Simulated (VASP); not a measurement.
A run of VASP 6.6.1 is set up as follows.

Contents of INCAR:

```
PREC = Accurate ; ENCUT = 600
EDIFF = 1E-7 ; ISMEAR = 0
SIGMA = 0.1 ; LREAL = F
LASPH = T ; NELM = 120
ALGO = Normal ; ISIF = 3
LWAVE = F ; LCHARG = F
GGA = CA ; IBRION = 2
NSW = 100 ; EDIFFG = -0.005
GGA_COMPAT = F ; NELMIN = 4
```

File KPOINTS:

```
Automatic mesh
0
Gamma
  16 16 16
```

POSCAR

```
HfN
1.0
    0.0000000000      2.2357701532      2.2357701532
    2.2357701532      0.0000000000      2.2357701532
    2.2357701532      2.2357701532      0.0000000000
Hf N
1 1
Direct
    0.0000000000      0.0000000000      0.0000000000
    0.5000000000      0.5000000000      0.5000000000
```

Potentials or basis: VASP PAW LDA potentials, release 64 (Hf_pv, N).

Command:

```sh
$ cat potpaw_LDA.64/Hf_pv/POTCAR potpaw_LDA.64/N/POTCAR > POTCAR
$ mpirun -np 1 vasp_std > vasp.out
```

Question: What does it give for the relaxed cell?

Answer: a = 3.155 Å, b = 3.155 Å, c = 3.155 Å, α = 60.00°, β = 60.00°, γ = 60.00°.

Question: Predict the space group after relaxing (to 0.1 Å).

Answer: Fm-3m (No. 225).

Question: Predict the band gap on the k mesh.

Answer: Zero (an odd number of electrons rules out a gap without spin polarisation).

Final structure:
```xyz
2
Lattice="0.0000 2.2309 2.2309 2.2309 0.0000 2.2309 2.2309 2.2309 0.0000" Properties=species:S:1:pos:R:3 pbc="T T T"
Hf    0.0000    0.0000    0.0000
N     2.2309    2.2309    2.2309
```

Caveat: spin-orbit coupling is left out, which moves the levels of the heavy elements; an odd number of electrons without spin polarisation forces a metal; a magnetic or distorted state may lie lower. Zero-point motion and thermal expansion aren't in these numbers.

The LDA cell relaxation behind this (2 atoms in its input) needed 2.3 min (wall time) on one MPI rank of Intel Xeon 8481C. The host was shared with other jobs.
